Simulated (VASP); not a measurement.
# Ti7C8N7 in VASP: further runs

Ti7C8N7 is run at these levels: PBE; tasks: single point.

All numbers are computed with VASP 6.6.1; they aren't measurements. Logs are shortened: lines on timing, memory, paths and dates and some standing lists are left out, and cuts for length are marked.

## (1) The cell of the first run

The cell holds a disordered packing, 22 atoms: a = 6.077 Å, b = 5.784 Å, c = 6.006 Å, α = 91.08°, β = 90.95°, γ = 89.51°.

## (2) Single point, PBE

The input, INCAR:

```
SYSTEM = Ti7C8N7
PREC = Accurate ; ENCUT = 520
EDIFF = 1E-6 ; ISMEAR = -1
SIGMA = 0.2482 ; LREAL = Auto
LASPH = .TRUE. ; NELM = 100
ALGO = Normal ; ISIF = 2
LWAVE = .FALSE. ; LCHARG = .FALSE.
GGA = PE ; ISYM = 0
NBANDS = 92
```

The input, KPOINTS:

```
Automatic mesh
0
Gamma
  1 1 1
  0.25 0.25 0.25
```

The input, POSCAR:

```
Ti7C8N7
1.0
    6.0763510000      0.0252470000     -0.0498070000
    0.0252470000      5.7832080000     -0.0553630000
   -0.0498070000     -0.0553630000      6.0055170000
C Ti N
8 7 7
Direct
    0.6483654176      0.3858124324      0.6184966040
    0.9439623165      0.2131832069      0.4993595710
    0.6384473363      0.6612558864      0.2362085156
    0.8411696268      0.0365050475      0.8739644171
    0.2267039403      0.1186619109      0.2905931200
    0.1164630315      0.3647507050      0.5819687743
    0.2664470569      0.4154809910      0.4158549884
    0.0060846397      1.0397263007      0.3296800966
    0.9304373332      0.4209734854      0.1849968366
    0.0512189641      0.7283268089      0.8389276760
    0.5831765748      0.7703982008      0.8802539117
    0.7951571929      0.8729904129      0.4940388584
    0.2231962827      0.1243148765      0.7923491319
    0.4650663540      0.3328724798      0.1243487245
    0.3520205602      0.7431886021      0.3194684552
    0.7168358186      0.1969499714      0.4723119063
    0.2470240538      0.8345418713      0.6661821570
    0.1620042547      0.6248910809      0.0942907648
    0.7965830961      0.2267281490      1.0174011271
    0.5167686597      0.4392491051      0.7783139811
    0.7866256702      0.5362018742      0.6471814515
    0.4049345233      1.0099971611      0.1393718554
```

Potentials or basis: VASP PAW PBE potentials, release 64 (C, Ti_sv, N).

The run is started by

```bash
$ cat potpaw_PBE.64/C/POTCAR potpaw_PBE.64/Ti_sv/POTCAR potpaw_PBE.64/N/POTCAR > POTCAR
$ mpirun -np 1 vasp_std > vasp.out
```

OUTCAR:

```text
SYSTEM = Ti7C8N7
   PREC = Accurate
   ENCUT = 520
   EDIFF = 1E-6
   ISMEAR = -1
   LREAL = Auto
   LASPH = .TRUE.
   NELM = 100
   ISIF = 2
   GGA = PE
   ISYM = 0

 ion  position               nearest neighbor table
   1  0.648  0.386  0.618-  21 1.22  20 1.29  16 1.45
   2  0.944  0.213  0.499-  16 1.39   6 1.45   8 1.47  12 2.17   9 2.26  13 2.48
   3  0.638  0.661  0.236-  15 1.87  12 2.17  11 2.26  14 2.27   9 2.27
   4  0.841  0.037  0.874-  19 1.41  10 2.19  11 2.21  13 2.44  12 2.47
   5  0.227  0.119  0.291-   8 1.44  22 1.55   7 1.88  14 2.18  15 2.30
   6  0.116  0.365  0.582-   7 1.40   2 1.45  13 1.99
   7  0.266  0.415  0.416-   6 1.40   5 1.88  15 2.07  14 2.19   9 2.45
   8  0.006  0.040  0.330-   5 1.44   2 1.47  12 1.91   9 2.42
   9  0.930  0.421  0.185-  19 1.70  18 1.94   2 2.26   3 2.27   8 2.42   7 2.45  10 2.87  14 2.89

  10  0.051  0.728  0.839-  17 1.72  18 1.78   4 2.19  21 2.25  13 2.55  12 2.71  11 2.87   9 2.87

  11  0.583  0.770  0.880-  20 2.04   4 2.21   3 2.26  21 2.30  22 2.34  12 2.75  10 2.87
  12  0.795  0.873  0.494-   8 1.91  16 1.94   3 2.17  21 2.17   2 2.17   4 2.47  10 2.71  11 2.75

  13  0.223  0.124  0.792-  17 1.83   6 1.99   4 2.44   2 2.48  10 2.55  14 2.73
  14  0.465  0.333  0.124-  22 1.91   5 2.18   7 2.19  19 2.20  20 2.21   3 2.27  15 2.71  13 2.73
                             9 2.89
  15  0.352  0.743  0.319-   3 1.87  18 1.89  22 1.93   7 2.07  17 2.24   5 2.30  14 2.71
  16  0.717  0.197  0.472-   2 1.39   1 1.45  12 1.94
  17  0.247  0.835  0.666-  10 1.72  13 1.83  15 2.24
  18  0.162  0.625  0.094-  10 1.78  15 1.89   9 1.94
  19  0.797  0.227  0.017-   4 1.41   9 1.70  14 2.20
  20  0.517  0.439  0.778-   1 1.29  11 2.04  14 2.21
  21  0.787  0.536  0.647-   1 1.22  12 2.17  10 2.25  11 2.30
  22  0.405  0.010  0.139-   5 1.55  14 1.91  15 1.93  11 2.34

IMPORTANT INFORMATION: All symmetrisations will be switched off!
NOSYMM: (Re-)initialisation of all symmetry stuff for point group C_1.

----------------------------------------------------------------------------------------

                                     Primitive cell

  volume of cell :     211.0020

  direct lattice vectors                    reciprocal lattice vectors
     6.076351000  0.025247000 -0.049807000     0.164586522 -0.000705509  0.001358501
     0.025247000  5.783208000 -0.055363000    -0.000705509  0.172932696  0.001588362
    -0.049807000 -0.055363000  6.005517000     0.001358501  0.001588362  0.166539467

  length of vectors
     6.076607575  5.783528097  6.005978708     0.164593640  0.172941429  0.166552582

  position of ions in fractional coordinates (direct lattice)
     0.648365418  0.385812432  0.618496604
     0.943962316  0.213183207  0.499359571
     0.638447336  0.661255886  0.236208516
     0.841169627  0.036505048  0.873964417
     0.226703940  0.118661911  0.290593120
     0.116463031  0.364750705  0.581968774
[... 14 lines left out ...]
     0.786625670  0.536201874  0.647181452
     0.404934523  0.009997161  0.139371855

  ion indices of the primitive-cell ions
   primitive index   ion index
                 1           1
                 2           2
                 3           3
                 4           4
                 5           5
                 6           6
[... 14 lines left out ...]
                21          21
                22          22

----------------------------------------------------------------------------------------

 KPOINTS: Automatic mesh

Automatic generation of k-mesh.
 Grid dimensions read from file:
 generate k-points for:    1    1    1

 Generating k-lattice:

  Cartesian coordinates                     Fractional coordinates (reciprocal lattice)
     0.164586522 -0.000705509  0.001358501     1.000000000  0.000000000  0.000000000
    -0.000705509  0.172932696  0.001588362    -0.000000000  1.000000000  0.000000000
     0.001358501  0.001588362  0.166539467     0.000000000  0.000000000  1.000000000

  Length of vectors
     0.164593640  0.172941429  0.166552582

[... 38 lines left out ...]
   TEBEG  =    0.0;   TEEND  =   0.0 temperature during run
   PSTRESS=    0.0 pullay stress
   NELECT =     151.0000    total number of electrons
   NUPDOWN=      -1.0000    fix difference up-down
   EMIN   =  10.00;   EMAX   =-10.00  energy-range for DOS
   EFERMI =   0.00;   METHOD = LEGACY
   ISMEAR =    -1;   SIGMA  =   0.25  broadening in eV -4-tet -1-fermi 0-gaus
   EFERMI_NEDOS =   21; number of points for ismear=-14 and -15
   IALGO  =     38    algorithm
   IMIX   =      4    mixing-type and parameters
     AMIX     =   0.40;   BMIX     =  1.00
     AMIX_MAG =   1.60;   BMIX_MAG =  1.00
  volume/ion in A,a.u.               =       9.59        64.72
  Fermi-wavevector in a.u.,A,eV,Ry     =   1.464328  2.767178 29.174368  2.144256
  Thomas-Fermi vector in A             =   2.580317
   LORBIT       =      0    0 simple, 1 ext, 2 COOP (PROOUT), +10 PAW based schemes
   GGA     = PE    functional components
   LHFCALC =     F    Hartree Fock is set to
   AEXX    =    0.0000 exact exchange contribution
   IVDW    =     0    specifies the selected vdW correction
   LEPSILON=     F    determine dielectric tensor
   LRPA    =     F    only Hartree local field effects (RPA)
 non-spin polarized calculation
  energy-cutoff  :      520.00
  volume of cell :      211.00
 maximum number of plane-waves:      5677
 NGX is ok and might be reduce to    48
   NGX = 23   NGY = 21   NGZ = 23

 number of electron     151.0000006 magnetization

 Free energy of the ion-electron system (eV)
  ---------------------------------------------------
  ext. energy  EPLUGINS =         0.00000000
  ---------------------------------------------------
  free energy    TOTEN  =      -181.29750001 eV

  energy without entropy =     -179.53179578  energy(sigma->0) =     -180.41464790

 E-fermi :   8.4676     XC(G=0): -11.9941

 val. band max:        8.4556404862   @ k =   0.2500   0.2500   0.2500
 cond. band min:       8.7931448028   @ k =   0.2500   0.2500   0.2500
 fundamental gap:      0.3375043167
 Fermi energy:         8.4676254719

 k-point     1 :       0.2500    0.2500    0.2500
  band No.  band energies     occupation
      1     -48.9352      2.00000
      2     -48.7984      2.00000
      3     -48.6970      2.00000
      4     -48.6751      2.00000
      5     -48.5146      2.00000
      6     -48.3311      2.00000
[... 79 lines left out ...]
     86      10.2709      0.00140
     87      10.3904      0.00086
 [bands above 87 left out]

------------------------ aborting loop because EDIFF is reached ----------------------------------------

  FORCE on cell =-STRESS in cart. coord.  units (eV):
  Direction    XX          YY          ZZ          XY          YZ          ZX
  --------------------------------------------------------------------------------------
  -------------------------------------------------------------------------------------
  Total       31.8380660     29.2842730     24.7651146      8.4570733    -15.4418346     -1.5954271
  in kB      241.7523159    222.3608941    188.0460893     64.2161195   -117.2527026    -12.1143728
  external PRESSURE =     217.3864331 kB  Pullay stress =       0.0000000 kB

 VOLUME and BASIS-vectors are now :
 -----------------------------------------------------------------------------
  energy-cutoff  :      520.00
  volume of cell :      211.00
      direct lattice vectors                 reciprocal lattice vectors
     6.076351000  0.025247000 -0.049807000     0.164586522 -0.000705509  0.001358501
     0.025247000  5.783208000 -0.055363000    -0.000705509  0.172932696  0.001588362
    -0.049807000 -0.055363000  6.005517000     0.001358501  0.001588362  0.166539467

 POSITION                                       TOTAL-FORCE (eV/Angst)
 -----------------------------------------------------------------------------------
      3.91863      2.21336      3.66074        -2.225111     -4.391881     -0.078070
      5.71636      1.22907      2.94009         0.793799     -2.076201     -2.110634
      3.88436      3.82722      1.35015         2.628199     -1.201943     -1.568788
      5.06863      0.18397      5.20469         0.291872     -0.295363      1.170555
      1.36606      0.67588      1.72730         0.996362     -0.269859     -3.550936
      0.68789      2.08015      3.46903        -1.032273      1.743707      0.167673
[... 14 lines left out ...]
      4.76112      3.08500      3.81779         6.963800      9.939790      0.305838
      2.45383      0.06032      0.81628        -2.317738      1.957244     -0.436884
 -----------------------------------------------------------------------------------
    total drift:                               -0.010037     -0.007337      0.001218

  FREE ENERGIE OF THE ION-ELECTRON SYSTEM (eV)
  ---------------------------------------------------
  free  energy   TOTEN  =      -181.2975000062 eV

  energy  without entropy=     -179.5317957844  energy(sigma->0) =     -180.41464790
```

Wall time 2.2 min (1 thread of Intel Xeon 8259CL, shared host); peak memory 0.32 GiB.

What came out:

```
Free energy            : -181.2975 eV
Pressure               : 21.7 GPa
Largest force          : 12.140 eV/Å
Band gap on the k mesh : zero (an odd number of electrons rules out a gap without spin polarisation)
```

Forces on the atoms (eV/Å):
```
C   -2.225 -4.392 -0.078
C    0.794 -2.076 -2.111
C    2.628 -1.202 -1.569
C    0.292 -0.295  1.171
C    0.996 -0.270 -3.551
C   -1.032  1.744  0.168
C   -0.082 -3.845  0.098
C    4.673  2.301 -1.264
Ti   0.785  1.801  4.871
Ti  -5.100 -3.644 -0.207
Ti  -1.218 -0.267  1.796
Ti  -1.044 -2.996 -0.055
Ti  -0.424  2.644  1.421
Ti   1.915  2.233 -0.858
Ti  -2.098  1.236  2.871
N   -3.399  4.037  2.379
N    4.638  0.370 -2.580
N    1.782 -1.381 -0.271
N   -0.886 -5.083 -5.048
N   -5.642 -2.811  2.947
N    6.964  9.940  0.306
N   -2.318  1.957 -0.437
```

Levels at points of the mesh, in eV from the Fermi level:
```tsv
k point	band 74	band 75	band 76	band 77	band 78	band 79
(0.25, 0.25, 0.25)	-0.53	-0.19	-0.01	0.33	0.46	0.64
```

Caveat: the k points lie up to 1.09 Å⁻¹ apart, too coarse for converged energies and pressures of a metal; the atoms stand as in a frame of molecular dynamics; an odd number of electrons without spin polarisation forces a metal; a magnetic or distorted state may lie lower.

## (3) Single point, PBE

The input, INCAR:

```
SYSTEM = Ti7C8N7
PREC     = Accurate       ! precision mode
ENCUT    = 520            ! plane-wave cutoff, eV
EDIFF    = 1E-6           ! SCF threshold, eV
ISMEAR   = -1             ! smearing method
SIGMA    = 0.2482         ! smearing width, eV
LREAL    = Auto         
LASPH    = .True.         ! aspherical terms in the spheres
NELM     = 80             ! most SCF steps
ALGO     = Normal         ! electronic algorithm
ISIF     = 2              ! what is computed and relaxed
LWAVE    = .False.        ! write WAVECAR
LCHARG   = .False.        ! write CHGCAR
GGA      = PE             ! functional
NBANDS   = 92             ! bands
ISYM     = 0
```

KPOINTS is that of step 2.

The input, POSCAR:

```
Ti7C8N7
1.0
    6.0763510000      0.0252470000     -0.0498070000
    0.0252470000      5.7832080000     -0.0553630000
   -0.0498070000     -0.0553630000      6.0055170000
C Ti N
8 7 7
Direct
    0.7030243030      0.4317668215      0.7151453302
    0.9351828218      0.2506173871      0.4783346015
    0.6955610762      0.6240938737      0.2296211167
    0.8045510750      0.0728925782      0.9365359930
    0.2958972196      0.1129611790      0.3889874298
    0.0849913615      0.5212590668      0.5417224912
    0.3288534734      0.3623265174      0.4147567458
    0.0954350850      1.0641227186      0.3726580678
    1.0201477501      0.4473861159      0.2036854007
    0.1262191399      0.7601757423      0.7982603673
    0.5821446784      0.8284684591      0.9341406209
    0.7797320516      0.8888965077      0.5055233532
    0.2173106368      0.2609515618      0.7965536776
    0.5650264139      0.3700458107      0.1036272342
    0.3618800027      0.7000141766      0.3502153174
    0.7648549583      0.2391201930      0.5856457558
    0.3479802446      0.9732236412      0.7309431365
    0.2860105147      0.6556326481      0.0487488614
    0.9215009001      0.2223491858      1.0093875537
    0.5119630446      0.4016894946      0.7753450833
    0.7809572014      0.6337109762      0.7573508286
    0.4573135958      1.0219500326      0.2925311240
```

Potentials or basis: VASP PAW PBE potentials, release 64 (C, Ti_sv, N).

The run is started by

```bash
$ cat potpaw_PBE.64/C/POTCAR potpaw_PBE.64/Ti_sv/POTCAR potpaw_PBE.64/N/POTCAR > POTCAR
$ mpirun -np 1 vasp_std > vasp.out
```

Run time: 2.6 min. Hardware: 1 thread of Intel Xeon 8259CL, shared host; peak memory 0.32 GiB.

It converged, with:

```yaml
Free_energy: -183.7716 eV
Pressure: 24.0 GPa
Largest_force: 13.035 eV/Å
Band_gap_on_the_k_mesh: zero (an odd number of electrons rules out a gap without spin polarisation)
```

Forces in eV/Å, atoms in the order of the input:
```
C     0.233  -3.136  -3.466
C     8.118   1.265  -2.479
C     1.971   2.192   1.875
C    -1.686  -4.974  -1.548
C     3.900   6.773   0.598
C     2.799  -2.874  -1.135
C    -0.983   1.505   1.077
C   -12.779  -1.838   1.792
Ti    0.686   2.674  -0.036
Ti   -1.923  -0.034   0.614
Ti   -1.694   0.279   1.648
Ti   -0.504  -0.807  -1.697
Ti    0.818   1.104  -2.155
Ti   -2.029  -2.972   0.394
Ti    0.230   0.767   1.864
N    -3.348   0.599   1.662
N     1.002  -1.544   0.641
N    -2.045  -2.171  -0.165
N     2.692   3.083   0.621
N    -6.044  -0.403   4.115
N     3.665   3.594  -1.360
N     6.922  -3.083  -2.859
```

Stress tensor (GPa, compression positive):
```
30.78 12.01  1.82
12.01 20.91  0.59
 1.82  0.59 20.41
```

Levels at points of the mesh, in eV from the Fermi level:
| k point | band 71 | band 72 | band 73 | band 74 | band 75 | band 76 | band 77 | band 78 | band 79 | band 80 |
| --- | --- | --- | --- | --- | --- | --- | --- | --- | --- | --- |
| (0.25, 0.25, 0.25) | -1.62 | -1.35 | -1.05 | -0.51 | -0.10 | 0.11 | 0.16 | 0.41 | 0.65 | 0.94 |

Caveat: the k points lie up to 1.09 Å⁻¹ apart, too coarse for converged energies and pressures of a metal; the atoms stand as in a frame of molecular dynamics; an odd number of electrons without spin polarisation forces a metal; a magnetic or distorted state may lie lower.

## (4) Single point, PBE

The input, INCAR:

```
SYSTEM = Ti7C8N7
PREC = Accurate ; ENCUT = 520
EDIFF = 1E-6 ; ISMEAR = -1
SIGMA = 0.2482 ; LREAL = Auto
LASPH = .True. ; NELM = 80
ALGO = Normal ; ISIF = 2
LWAVE = .False. ; LCHARG = .True.
GGA = PE ; LELF = .True.
LVHAR = .True. ; ISYM = 0
NBANDS = 92
```

KPOINTS is that of step 3.

The input, POSCAR:

```
Ti7C8N7
1.0
    6.0763510000      0.0252470000     -0.0498070000
    0.0252470000      5.7832080000     -0.0553630000
   -0.0498070000     -0.0553630000      6.0055170000
C Ti N
8 7 7
Direct
    0.7157541297      0.4848001656      0.6489865165
    0.9905762147      0.3432442460      0.4615347289
    0.7427746857      0.7138392858      0.1779871180
    0.9338510556      0.0981766197      0.8839613095
    0.3328090218      0.1929330673      0.3261472030
    0.1475438118      0.5245172015      0.4887761637
    0.3272605454      0.4324121804      0.3442900089
    0.1298780867      1.1266820875      0.4020355514
    0.9877694420      0.5493497013      0.1601033650
    0.1570600000      0.7834003605      0.7500591675
    0.5858606494      0.8387336027      0.9058054069
    0.7582615736      0.9570631476      0.4583581432
    0.2972475762      0.2840315385      0.7470345764
    0.5914401958      0.3291494764      0.1277383053
    0.3154532796      0.8325203553      0.2930409831
    0.7734291859      0.3149884149      0.5146810659
    0.4917862830      0.8807078706      0.6057643379
    0.2261078281      0.5355302691     -0.0724584886
    0.9124431384      0.2417483725      1.0517236019
    0.5812572798      0.4162389515      0.7997477850
    0.8396675086      0.7010668819      0.7043456018
    0.3735280784      1.0082537492      0.0738871050
```

The run is started by

```bash
$ cat potpaw_PBE.64/C/POTCAR potpaw_PBE.64/Ti_sv/POTCAR potpaw_PBE.64/N/POTCAR > POTCAR
$ mpirun -np 1 vasp_std > vasp.out
```

Wall time 2.5 min (1 thread of Intel Xeon 8259CL, shared host); peak memory 0.32 GiB.

Results (log left out):

```
Free energy            : -186.0003 eV
Pressure               : 15.0 GPa
Largest force          : 7.358 eV/Å
Band gap on the k mesh : zero (an odd number of electrons rules out a gap without spin polarisation)
```

Forces in eV/Å, atoms in the order of the input:
```
C    1.536  2.578  3.601
C    2.203 -3.224 -0.203
C   -3.805  1.423  2.055
C    0.173  0.954  2.448
C    0.121  1.234  0.233
C    0.870  1.061 -1.768
C    1.867  1.881  1.247
C   -3.539 -1.452  2.364
Ti   3.456 -1.779 -1.395
Ti  -0.956  1.827 -0.528
Ti   2.812 -0.967 -0.186
Ti   0.243 -1.571  0.609
Ti  -1.399 -1.285 -1.808
Ti  -1.525  1.360  0.000
Ti   1.388 -2.724  4.641
N    2.041 -0.459 -2.904
N   -2.936  0.510 -0.616
N   -0.788  1.231  1.742
N   -0.234 -2.254 -2.587
N   -0.549  1.274  1.195
N   -1.425 -3.249 -1.756
N    0.445  3.632 -6.384
```

Stress tensor (GPa, compression positive):
```
21.53 -3.60 -3.26
-3.60  7.75 -3.93
-3.26 -3.93 15.65
```

Levels at points of the mesh, in eV from the Fermi level:
```csv
k point,band 72,band 73,band 74,band 75,band 76,band 77,band 78,band 79
"(0.25, 0.25, 0.25)",-1.43,-0.88,-0.58,-0.38,0.19,0.37,0.46,0.64
```

Caveat: the k points lie up to 1.09 Å⁻¹ apart, too coarse for converged energies and pressures of a metal; the atoms stand as in a frame of molecular dynamics; an odd number of electrons without spin polarisation forces a metal; a magnetic or distorted state may lie lower.

## (5) Overview

```csv
cell,gap on the mesh (eV),pressure (GPa),largest force (eV/Å)
"as given, atomic positions A",none,21.7,12.14
"as given, atomic positions B",none,24.0,13.03
"as given, atomic positions C",none,15.0,7.36
```

Alike in all rows: task single point; level PBE; potentials or basis VASP PAW PBE potentials, release 64 (C, Ti_sv, N); no spin polarisation; k mesh 1 × 1 × 1, shifted; cutoff (eV) 520; smearing fermi-dirac 0.2482 eV.

Caveats: all runs use coarse meshes; the atoms stand as in a frame of molecular dynamics; an odd number of electrons without spin polarisation forces a metal; a magnetic or distorted state may lie lower.

Total energies depend on the potentials used, so only differences within one code and one set of settings carry meaning.

The gap in the log of VASP goes by the Fermi energy; the results here count the filled bands.